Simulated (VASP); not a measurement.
# SiC (Cmc2_1) in VASP: further runs, part 2 of 2

VASP 6.6.1. Earlier steps stand in the parts before.

### Step 4. Single point, LDA (atoms displaced along a vibrational mode)

Input file INCAR:

```
SYSTEM = SiC
PREC = Accurate
ENCUT = 520
EDIFF = 1E-6
ISMEAR = 0
SIGMA = 0.05
LREAL = .False.
LASPH = .True.
NELM = 80
ALGO = Normal
ISIF = 2
LWAVE = .False.
LCHARG = .False.
NBANDS = 16
```

Input file KPOINTS:

```
regular mesh
0
Gamma
  12 12 6
  0 0 0
```

Input file POSCAR:

```
SiC
1.0
    3.0759982064      0.0000000000      0.0000000000
   -1.5379991032      2.6638925888      0.0000000000
    0.0000000000      0.0000000000      5.0480000000
Si C
2 2
Direct
    0.3614876217      0.7229752433      0.0000000000
    0.6385123783      0.2770247567      0.5000000000
    0.3077893583      0.6155787167      0.3850000000
    0.6922106417      0.3844212833      0.8850000000
```

Potentials or basis: VASP PAW LDA potentials, release 64 (Si, C).

Command:

```bash
cat potpaw_LDA.64/Si/POTCAR potpaw_LDA.64/C/POTCAR > POTCAR
mpirun -np 1 vasp_std > vasp.out
```

OUTCAR:

```text
SYSTEM = SiC
   PREC = Accurate
   ENCUT = 520
   EDIFF = 1E-6
   ISMEAR = 0
   LREAL = .False.
   LASPH = .True.
   NELM = 80
   ISIF = 2

 ion  position               nearest neighbor table
   1  0.361  0.723  0.000-   4 1.86   4 1.88   4 1.88   3 1.96   2 2.92   2 2.92
   2  0.639  0.277  0.500-   3 1.86   3 1.88   3 1.88   4 1.96   1 2.92   1 2.92
   3  0.308  0.616  0.385-   2 1.86   2 1.88   2 1.88   1 1.96
   4  0.692  0.384  0.885-   1 1.86   1 1.88   1 1.88   2 1.96

  LATTYP: Found a hexagonal cell.
 ALAT       =     3.0759982064
 C/A-ratio  =     1.6410932846

  Lattice vectors:

 A1 = (   3.0759982064,   0.0000000000,   0.0000000000)
 A2 = (  -1.5379991032,   2.6638925888,   0.0000000000)
 A3 = (   0.0000000000,   0.0000000000,   5.0480000000)

Analysis of symmetry for initial positions (statically):
=====================================================================
 Subroutine PRICEL returns:
 Original cell was already a primitive cell.

 Routine SETGRP: Setting up the symmetry group for a
 hexagonal supercell.

 Subroutine GETGRP returns: Found  4 space group operations
 (whereof  2 operations were pure point group operations)
 out of a pool of 24 trial point group operations.
[... 173 lines left out ...]
 fundamental gap:      1.9152210123
 Fermi energy:         8.7630495125

 k-point     1 :       0.0000    0.0000    0.0000
  band No.  band energies     occupation
      1      -7.2644      2.00000
      2      -3.7216      2.00000
      3      -0.3074      2.00000
      4       6.8401      2.00000
      5       6.8675      2.00000
      6       7.7129      2.00000
[... 433 lines left out ...]
      3       0.7783      2.00000
      4       2.2232      2.00000
      5       3.1915      2.00000
      6       4.4691      2.00000
[... 8 lines left out ...]
     15      18.8649      0.00000
     16      20.0085      0.00000

 [... further k-points ...]

------------------------ aborting loop because EDIFF is reached ----------------------------------------

  FORCE on cell =-STRESS in cart. coord.  units (eV):
  Direction    XX          YY          ZZ          XY          YZ          ZX
  --------------------------------------------------------------------------------------
  -------------------------------------------------------------------------------------
  Total       -0.2040392     -1.3496438     -1.5589886      0.0000000      0.0000000      0.0000000
  in kB       -7.9031843    -52.2766341    -60.3853220      0.0000000      0.0000000      0.0000000
  external PRESSURE =     -40.1883802 kB  Pullay stress =       0.0000000 kB

 VOLUME and BASIS-vectors are now :
 -----------------------------------------------------------------------------
  energy-cutoff  :      520.00
  volume of cell :       41.36
      direct lattice vectors                 reciprocal lattice vectors
     3.075998206  0.000000000  0.000000000     0.325097719  0.187695255  0.000000000
    -1.537999103  2.663892589  0.000000000     0.000000000  0.375390511  0.000000000
     0.000000000  0.000000000  5.048000000     0.000000000  0.000000000  0.198098257

 POSITION                                       TOTAL-FORCE (eV/Angst)
 -----------------------------------------------------------------------------------
      0.00000      1.92593      0.00000        -0.000000     -1.107865      0.751797
      1.53800      0.73796      2.52400         0.000000      1.107865      0.751797
     -0.00000      1.63984      1.94348         0.000000      0.406518     -0.751797
      1.53800      1.02406      4.46748         0.000000     -0.406518     -0.751797
 -----------------------------------------------------------------------------------
    total drift:                               -0.000000     -0.000000      0.000001

  FREE ENERGIE OF THE ION-ELECTRON SYSTEM (eV)
  ---------------------------------------------------
  free  energy   TOTEN  =       -33.0120513560 eV

  energy  without entropy=      -33.0120513560  energy(sigma->0) =      -33.01205136
```

It took 31 s on 1 thread of Intel Xeon 6975P-C (Granite Rapids), shared host; peak memory 0.2 GiB.

Results:

| Property | Result |
| --- | --- |
| Free energy | -33.0121 eV |
| Pressure | -4.0 GPa |
| Largest force | 1.339 eV/Å |
| Band gap on the k mesh | 1.92 eV (least direct gap 4.07 eV) |

Forces on the atoms (eV/Å):
```
Si   0.000 -1.108  0.752
Si   0.000  1.108  0.752
C    0.000  0.407 -0.752
C    0.000 -0.407 -0.752
```

Stress tensor (GPa, compression positive):
```
-0.79  0.00  0.00
 0.00 -5.23  0.00
 0.00  0.00 -6.04
```

Caveat: the cell differs from its parent crystal (atoms displaced along a vibrational mode); the stress differs along the axes, from -6 to -1 GPa; forces of over 1 eV/Å act on the atoms, so gaps and moduli don't describe the material at rest.

### Step 5. Single point, LDA (atoms displaced along a vibrational mode)

Input file INCAR:

```
PREC     = Accurate       # precision mode
ENCUT    = 520            # plane-wave cutoff, eV
EDIFF    = 1E-7           # SCF threshold, eV
ISMEAR   = 0              # smearing method
SIGMA    = 0.05           # smearing width, eV
LREAL    = False          # projectors in reciprocal space
LASPH    = True           # aspherical terms in the spheres
NELM     = 60             # most SCF steps
ALGO     = Normal         # electronic algorithm
ISIF     = 2              # what is computed and relaxed
LWAVE    = False          # write WAVECAR
LCHARG   = False          # write CHGCAR
GGA      = CA             # functional
NBANDS   = 16             # bands
```

Input file KPOINTS:

```
Automatic mesh
0
Gamma
  12 12 6
```

Input file POSCAR:

```
SiC
1.0
    3.0759982064      0.0000000000      0.0000000000
   -1.5379991032      2.6638925888      0.0000000000
    0.0000000000      0.0000000000      5.0480000000
Si C
2 2
Direct
    0.3192561892      0.6385123783      0.0000000000
    0.6807438108      0.3614876217      0.5000000000
    0.3461053208      0.6922106417      0.3850000000
    0.6538946792      0.3077893583      0.8850000000
```

Command:

```bash
cat potpaw_LDA.64/Si/POTCAR potpaw_LDA.64/C/POTCAR > POTCAR
mpirun -np 1 vasp_std > vasp.out
```

Wall time 35 s (1 thread of Intel Xeon 6975P-C (Granite Rapids), shared host); peak memory 0.2 GiB.

Results (log left out):

```
Free energy            : -33.1793 eV
Pressure               : -3.7 GPa
Largest force          : 0.902 eV/Å
Band gap on the k mesh : 2.13 eV (least direct gap 3.93 eV)
```

Forces on the atoms (eV/Å):
```
Si   0.000  0.512  0.742
Si   0.000 -0.512  0.742
C    0.000 -0.212 -0.742
C    0.000  0.212 -0.742
```

Stress tensor (GPa, compression positive):
```
-2.52  0.00  0.00
 0.00 -2.18  0.00
 0.00  0.00 -6.42
```

Levels at points of the mesh, in eV from the valence-band top:
```csv
k point,band 6,band 7,band 8,band 9,band 10,band 11
"(0.00, 0.00, 0.00)",-0.45,-0.20,0.00,4.58,5.95,6.15
"(0.50, 0.00, 0.00)",-3.55,-3.23,-1.53,2.55,3.88,6.50
"(0.00, 0.50, 0.00)",-3.60,-3.42,-1.56,2.37,4.44,6.77
"(0.00, 0.00, 0.50)",-1.04,-0.94,-0.94,5.61,5.61,6.97
"(0.50, 0.00, 0.50)",-2.77,-2.32,-2.32,3.03,3.03,4.89
"(0.00, 0.50, 0.50)",-2.75,-2.28,-2.28,3.04,3.04,4.76
```

Caveat: the cell differs from its parent crystal (atoms displaced along a vibrational mode); the cell stands under tension.

### Step 6. The runs side by side

```csv
cell,gap on the mesh (eV),pressure (GPa),largest force (eV/Å)
"as given, atomic positions A",1.10,-4.8,2.24
"as given, atomic positions B",1.65,-4.6,1.59
"as given, atomic positions C",1.92,-4.0,1.34
"as given, atomic positions D",2.13,-3.7,0.90
```

Alike in all rows: task single point; level LDA; potentials or basis VASP PAW LDA potentials, release 64 (Si, C); no spin polarisation; k mesh 12 × 12 × 6; cutoff (eV) 520; smearing gaussian 0.05 eV.

Caveats: forces of over 1 eV/Å act on the atoms, so gaps and moduli don't describe the material at rest (at least some runs); the cell stands under tension (at least some runs); the stress differs along the axes, from -13 to 1 GPa (at least some runs); the stress differs along the axes, from -6 to -1 GPa (at least some runs).

Total energies depend on the potentials used, so only differences within one code and one set of settings carry meaning.
